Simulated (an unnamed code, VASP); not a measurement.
## MnO2: VASP beside the unnamed code

```xyz
6
Lattice="2.9042 0.0000 0.0000 0.0000 3.8448 0.0000 0.0000 0.0000 6.1643" Properties=species:S:1:pos:R:3 pbc="T T T"
Mn    1.4521    1.9224    2.1162
Mn    0.0000    0.0000    4.0481
O     1.4521    0.0000    5.1630
O     0.0000    1.9224    1.0013
O     1.4521    0.0000    2.6001
O     0.0000    1.9224    3.5642
```

Alike in both runs: task single point; functional PBEsol; k mesh 9 × 7 × 5; occupations fermi-dirac, width 0.05 eV; no spin polarisation.

|  | VASP | unnamed code |
| --- | --- | --- |
| version | VASP 6.6.1 | unnamed code |
| potentials or method | VASP PAW PBE potentials, release 64 (Mn_sv, O) | unnamed-code PAW |
| plane-wave cutoff (eV) | 700 | 420 |
| valence electrons in the cell | 54 | 54 |

VASP gave:

| Item | Value |
| --- | --- |
| gap on the k mesh at the Fermi level (eV) | none |
| pressure (GPa) | -23.1 |
| traceless stress, the component that is largest in VASP (GPa) | -5.68 |
| rms of the force components (eV/Å) | 1.326 |

**Question.** Which values does the unnamed code return?

**Answer.** gap on the k mesh at the Fermi level (eV): none; pressure (GPa): -22.7; traceless stress, the component that is largest in VASP (GPa): -5.84; rms of the force components (eV/Å): 1.329.

VASP's potentials were made for PBE, not for PBEsol. Atom by atom the forces differ by 0.005 eV/Å (rms over components). A gap of «none» marks a metal or a gap that the smearing closes.

Time and hardware:

- unnamed code: 5.5 s of wall time on 2 threads of an Arm Neoverse V2, started by `dft run input.yaml --threads 2 --pin off --max-ram 5632MiB --backend cpu --events-out ev --progress --plain --runs-dir out`.

Each run was timed once on a shared host, so it is rough. A run may also have computed things that aren't shown. The unnamed code was a development build. These times show the scale of the cost.
